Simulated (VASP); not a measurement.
# TiO2 (I4_1/amd) in VASP: electric field gradients with LDA

Aim: the electric field gradients of TiO2 with LDA.

Everything below comes from runs of VASP 6.6.1. Logs are shortened: lines on timing, memory, paths and dates and some standing lists are left out, and cuts for length are marked.

## Step 1: The cell of the first run

Symmetry: I4_1/amd, No. 141, tetragonal system. The conventional cell has a = 3.784 Å, b = 3.784 Å, c = 9.515 Å, α = 90.00°, β = 90.00°, γ = 90.00°. Ti (site symmetry -4m2) has 6 O at 1.93 to 1.98 Å within 2.6 Å. Within 2.6 Å of O (site symmetry 2mm) lie 3 Ti at 1.93 to 1.98 Å and 2 O at 2.47 Å.

## Step 2: Electric field gradients, LDA

The input, INCAR:

```
SYSTEM = TiO2
  PREC = Accurate
  ENCUT = 520
  EDIFF = 1E-8
  ISMEAR = 0
  SIGMA = 0.01
  LREAL = .FALSE.
  LASPH = .TRUE.
  NELM = 120
  ALGO = Normal
  ISIF = 2
  LWAVE = .FALSE.
  LCHARG = .FALSE.
  LEFG = .TRUE.
  NBANDS = 60
  GGA_COMPAT = .FALSE.
```

The input, KPOINTS:

```
regular mesh
0
G
  8 4 8
  0 0 0
```

The input, POSCAR:

```
TiO2
1.0
    0.0000000000      0.0000000000      9.5146000000
    3.7842000000     -3.7842000000      0.0000000000
    1.8921000000      1.8921000000     -4.7573000000
Ti O
4 8
Direct
    0.0000000000      0.0000000000      0.0000000000
    0.5000000000      0.5000000000      0.0000000000
    0.5000000000      0.7500000000      0.5000000000
    0.0000000000      0.2500000000      0.5000000000
    0.2081000000      0.0000000000      0.0000000000
    0.7081000000      0.5000000000      0.0000000000
    0.7081000000      0.7500000000      0.5000000000
    0.2081000000      0.2500000000      0.5000000000
    0.2919000000      0.7500000000      0.5000000000
    0.7919000000      0.2500000000      0.5000000000
    0.7919000000      0.0000000000      0.0000000000
    0.2919000000      0.5000000000      0.0000000000
```

Potentials or basis: VASP PAW LDA potentials, release 64 (Ti_sv, O).

Launch:

```sh
> cat potpaw_LDA.64/Ti_sv/POTCAR potpaw_LDA.64/O/POTCAR > POTCAR
> mpirun -np 1 vasp_std > vasp.out
```

OUTCAR:

```text
SYSTEM = TiO2
   PREC = Accurate
   ENCUT = 520
   EDIFF = 1E-8
   ISMEAR = 0
   LREAL = .FALSE.
   LASPH = .TRUE.
   NELM = 120
   ISIF = 2

 ion  position               nearest neighbor table
   1  0.000  0.000  0.000-   8 1.93   9 1.93   7 1.93  10 1.93   5 1.98  11 1.98
   2  0.500  0.500  0.000-   7 1.93  10 1.93   8 1.93   9 1.93   6 1.98  12 1.98
   3  0.500  0.750  0.500-   6 1.93  11 1.93   5 1.93  12 1.93   9 1.98   7 1.98
   4  0.000  0.250  0.500-   5 1.93  12 1.93   6 1.93  11 1.93  10 1.98   8 1.98
   5  0.208  0.000  0.000-   3 1.93   4 1.93   1 1.98
   6  0.708  0.500  0.000-   4 1.93   3 1.93   2 1.98
   7  0.708  0.750  0.500-   1 1.93   2 1.93   3 1.98
   8  0.208  0.250  0.500-   2 1.93   1 1.93   4 1.98
   9  0.292  0.750  0.500-   2 1.93   1 1.93   3 1.98
  10  0.792  0.250  0.500-   1 1.93   2 1.93   4 1.98
  11  0.792  0.000  0.000-   4 1.93   3 1.93   1 1.98
  12  0.292  0.500  0.000-   3 1.93   4 1.93   2 1.98

  LATTYP: Found a base centered orthorhombic cell.
 ALAT       =     5.3516669627
 B/A-ratio  =     1.7778759527
 C/A-ratio  =     1.0000000000

  Lattice vectors:

 A1 = (  -1.8921000000,  -1.8921000000,   4.7573000000)
 A2 = (  -1.8921000000,  -1.8921000000,  -4.7573000000)
 A3 = (   3.7842000000,  -3.7842000000,   0.0000000000)

Analysis of symmetry for initial positions (statically):
=====================================================================
 Subroutine PRICEL returns following result:

  LATTYP: Found a body centered tetragonal cell.
 ALAT       =     3.7842000000
 C/A-ratio  =     2.5142962846

  Lattice vectors:

 A1 = (  -1.8921000000,   1.8921000000,   4.7573000000)
 A2 = (   1.8921000000,  -1.8921000000,   4.7573000000)
 A3 = (   1.8921000000,   1.8921000000,  -4.7573000000)

   2 primitive cells build up your supercell.

 Routine SETGRP: Setting up the symmetry group for a
 base centered orthorhombic supercell.

 Subroutine GETGRP returns: Found  8 space group operations
 (whereof  4 operations were pure point group operations)
 out of a pool of  8 trial point group operations.

The static configuration has the point symmetry D_2 .
 The point group associated with its full space group is D_2h.

Analysis of symmetry for dynamics (positions and initial velocities):
=====================================================================
 Subroutine PRICEL returns following result:

  LATTYP: Found a body centered tetragonal cell.
 ALAT       =     3.7842000000
 C/A-ratio  =     2.5142962846

  Lattice vectors:

 A1 = (  -1.8921000000,   1.8921000000,   4.7573000000)
 A2 = (   1.8921000000,  -1.8921000000,   4.7573000000)
 A3 = (   1.8921000000,   1.8921000000,  -4.7573000000)

   2 primitive cells build up your supercell.

 Routine SETGRP: Setting up the symmetry group for a
 base centered orthorhombic supercell.

 Subroutine GETGRP returns: Found  8 space group operations
 (whereof  4 operations were pure point group operations)
 out of a pool of  8 trial point group operations.

The dynamic configuration has the point symmetry D_2 .
 The point group associated with its full space group is D_2h.

 Subroutine INISYM returns: Found  8 space group operations
 (whereof  4 operations are pure point group operations),
 and found     2 'primitive' translations

----------------------------------------------------------------------------------------

                                     Primitive cell

  volume of cell :      68.1253

  direct lattice vectors                    reciprocal lattice vectors
[... 107 lines left out ...]
   NUPDOWN=      -1.0000    fix difference up-down
   EMIN   =  10.00;   EMAX   =-10.00  energy-range for DOS
   EFERMI =   0.00;   METHOD = LEGACY
   ISMEAR =     0;   SIGMA  =   0.01  broadening in eV -4-tet -1-fermi 0-gaus
   EFERMI_NEDOS =   21; number of points for ismear=-14 and -15
   IALGO  =     38    algorithm
   IMIX   =      4    mixing-type and parameters
     AMIX     =   0.40;   BMIX     =  1.00
     AMIX_MAG =   1.60;   BMIX_MAG =  1.00
  volume/ion in A,a.u.               =      11.35        76.62
  Fermi-wavevector in a.u.,A,eV,Ry     =   1.456752  2.752862 28.873289  2.122127
  Thomas-Fermi vector in A             =   2.573634
   LORBIT       =      0    0 simple, 1 ext, 2 COOP (PROOUT), +10 PAW based schemes
   GGA     = CA    functional components
   LHFCALC =     F    Hartree Fock is set to
   AEXX    =    0.0000 exact exchange contribution
   IVDW    =     0    specifies the selected vdW correction
   LEPSILON=     F    determine dielectric tensor
   LRPA    =     F    only Hartree local field effects (RPA)
 non-spin polarized calculation
 Gauss-broadening in eV      SIGMA  =   0.01
  energy-cutoff  :      520.00
  volume of cell :      136.25
 maximum number of plane-waves:      3694
   NGX = 35   NGY = 19   NGZ = 21

 number of electron      95.9999982 magnetization

 Free energy of the ion-electron system (eV)
  ---------------------------------------------------
  ext. energy  EPLUGINS =         0.00000000
  ---------------------------------------------------
  free energy    TOTEN  =      -117.61761806 eV

  energy without entropy =     -117.61761806  energy(sigma->0) =     -117.61761806

 E-fermi :   3.2806     XC(G=0): -11.3436

 val. band max:        3.0732128612   @ k =   0.1250   0.0000   0.3750
 cond. band min:       5.0879036393   @ k =   0.0000   0.0000   0.0000
 fundamental gap:      2.0146907781
 Fermi energy:         3.2805532751

 k-point     1 :       0.0000    0.0000    0.0000
  band No.  band energies     occupation
      1     -52.5710      2.00000
      2     -52.5335      2.00000
      3     -52.5335      2.00000
      4     -52.5057      2.00000
      5     -29.4535      2.00000
      6     -29.4079      2.00000
[... 1501 lines left out ...]
     59       7.3917      0.00000
     60       7.4465      0.00000

 [... further k-points ...]
[... 5 lines left out ...]
  --------------------------------------------------------------------------------------
  -------------------------------------------------------------------------------------
  Total       -4.9904064     -4.9904064     -4.1945361     -0.0024533      0.0000000     -0.0000000
  in kB      -58.6823903    -58.6823903    -49.3237200     -0.0288490      0.0000000     -0.0000000
  external PRESSURE =     -55.5628336 kB  Pullay stress =       0.0000000 kB

 VOLUME and BASIS-vectors are now :
 -----------------------------------------------------------------------------
  energy-cutoff  :      520.00
  volume of cell :      136.25
      direct lattice vectors                 reciprocal lattice vectors
     0.000000000  0.000000000  9.514600000     0.132128323  0.132128323  0.105101633
     3.784200000 -3.784200000  0.000000000     0.132128323 -0.132128323  0.000000000
     1.892100000  1.892100000 -4.757300000     0.264256646  0.264256646  0.000000000

 POSITION                                       TOTAL-FORCE (eV/Angst)
 -----------------------------------------------------------------------------------
      0.00000      0.00000      0.00000         0.000000     -0.000000      0.000000
      1.89210     -1.89210      4.75730         0.000000     -0.000000      0.000000
      3.78420     -1.89210      2.37865        -0.000000      0.000000      0.000000
      1.89210      0.00000     -2.37865        -0.000000      0.000000      0.000000
      0.00000      0.00000      1.97999        -0.000000      0.000000     -0.088282
      1.89210     -1.89210      6.73729        -0.000000      0.000000     -0.088282
      3.78420     -1.89210      4.35864        -0.000000     -0.000000     -0.088282
      1.89210      0.00000     -0.39866        -0.000000      0.000000     -0.088282
      3.78420     -1.89210      0.39866         0.000000     -0.000000      0.088282
      1.89210      0.00000      5.15596         0.000000     -0.000000      0.088282
      0.00000      0.00000      7.53461         0.000000     -0.000000      0.088282
      1.89210     -1.89210      2.77731         0.000000     -0.000000      0.088282
 -----------------------------------------------------------------------------------
    total drift:                                0.000000      0.000000     -0.000000

  FREE ENERGIE OF THE ION-ELECTRON SYSTEM (eV)
  ---------------------------------------------------
  free  energy   TOTEN  =      -117.6176180599 eV

  energy  without entropy=     -117.6176180599  energy(sigma->0) =     -117.61761806

 Electric field gradients (V/A^2)
---------------------------------------------------------------------
 ion       V_xx      V_yy      V_zz      V_xy      V_xz      V_yz
---------------------------------------------------------------------
   1      -4.590    -4.590     9.179     0.001     0.001     0.001
   2      -4.590    -4.590     9.179     0.001     0.001     0.001
   3      -4.590    -4.590     9.179     0.001     0.001     0.001
   4      -4.590    -4.590     9.179     0.001     0.001     0.001
   5      -6.734    13.330    -6.596     0.003    -0.002    -0.002
   6      -6.734    13.330    -6.596     0.003    -0.002    -0.002
   7      13.330    -6.734    -6.596     0.003    -0.002    -0.002
   8      13.330    -6.734    -6.596     0.003    -0.002    -0.002
   9      -6.734    13.330    -6.596     0.003    -0.002    -0.002
  10      -6.734    13.330    -6.596     0.003    -0.002    -0.002
  11      13.330    -6.734    -6.596     0.003    -0.002    -0.002
  12      13.330    -6.734    -6.596     0.003    -0.002    -0.002
---------------------------------------------------------------------

 Electric field gradients after diagonalization (V/A^2)
 (convention: |V_zz| > |V_xx| > |V_yy|)
----------------------------------------------------------------------
 ion       V_xx      V_yy      V_zz     asymmetry (V_yy - V_xx)/ V_zz
----------------------------------------------------------------------
   1      -4.591    -4.589     9.179       0.000
   2      -4.591    -4.589     9.179       0.000
   3      -4.591    -4.589     9.179       0.000
   4      -4.591    -4.589     9.179       0.000
   5      -6.734    -6.596    13.330       0.010
   6      -6.734    -6.596    13.330       0.010
   7      -6.734    -6.596    13.330       0.010
   8      -6.734    -6.596    13.330       0.010
   9      -6.734    -6.596    13.330       0.010
  10      -6.734    -6.596    13.330       0.010
  11      -6.734    -6.596    13.330       0.010
  12      -6.734    -6.596    13.330       0.010
----------------------------------------------------------------------

           NMR quadrupolar parameters

 Cq : quadrupolar parameter    Cq=e*Q*V_zz/h
 eta: asymmetry parameters     (V_yy - V_xx)/ V_zz
 Q  : nuclear electric quadrupole moment in mb (millibarn)
----------------------------------------------------------------------
 ion       Cq(MHz)       eta       Q (mb)
----------------------------------------------------------------------
   1       0.022       0.000       1.000
   2       0.022       0.000       1.000
   3       0.022       0.000       1.000
   4       0.022       0.000       1.000
   5       0.032       0.010       1.000
   6       0.032       0.010       1.000
   7       0.032       0.010       1.000
   8       0.032       0.010       1.000
   9       0.032       0.010       1.000
  10       0.032       0.010       1.000
  11       0.032       0.010       1.000
  12       0.032       0.010       1.000
----------------------------------------------------------------------
```

Run time: 30 min. Hardware: 1 thread of Intel Xeon 8259CL, shared host; peak memory 0.51 GiB.

What came out:

- Free energy: -117.6176 eV
- Pressure: -5.6 GPa
- Largest force: 0.088 eV/Å
- Band gap on the k mesh: 2.01 eV
- Largest electric field gradient by atom: Ti +9.2; O +13.3 V/Å²

Forces on the atoms (eV/Å):
```
Ti   0.000  0.000  0.000
Ti   0.000  0.000  0.000
Ti   0.000  0.000  0.000
Ti   0.000  0.000  0.000
O    0.000  0.000 -0.088
O    0.000  0.000 -0.088
O    0.000  0.000 -0.088
O    0.000  0.000 -0.088
O    0.000  0.000  0.088
O    0.000  0.000  0.088
O    0.000  0.000  0.088
O    0.000  0.000  0.088
```

Electric field gradients, principal values (V/Å²):
```
atom   least  middle  greatest (by size)
1 Ti  -4.589  -4.591               9.179
2 Ti  -4.589  -4.591               9.179
3 Ti  -4.589  -4.591               9.179
4 Ti  -4.589  -4.591               9.179
 5 O  -6.596  -6.734              13.330
 6 O  -6.596  -6.734              13.330
 7 O  -6.596  -6.734              13.330
 8 O  -6.596  -6.734              13.330
 9 O  -6.596  -6.734              13.330
10 O  -6.596  -6.734              13.330
11 O  -6.596  -6.734              13.330
12 O  -6.596  -6.734              13.330
```

Caveat: the cell stands under tension; without QUAD_EFG the Cq values of the log hold for a quadrupole moment of 1 mb, not for the nuclei.
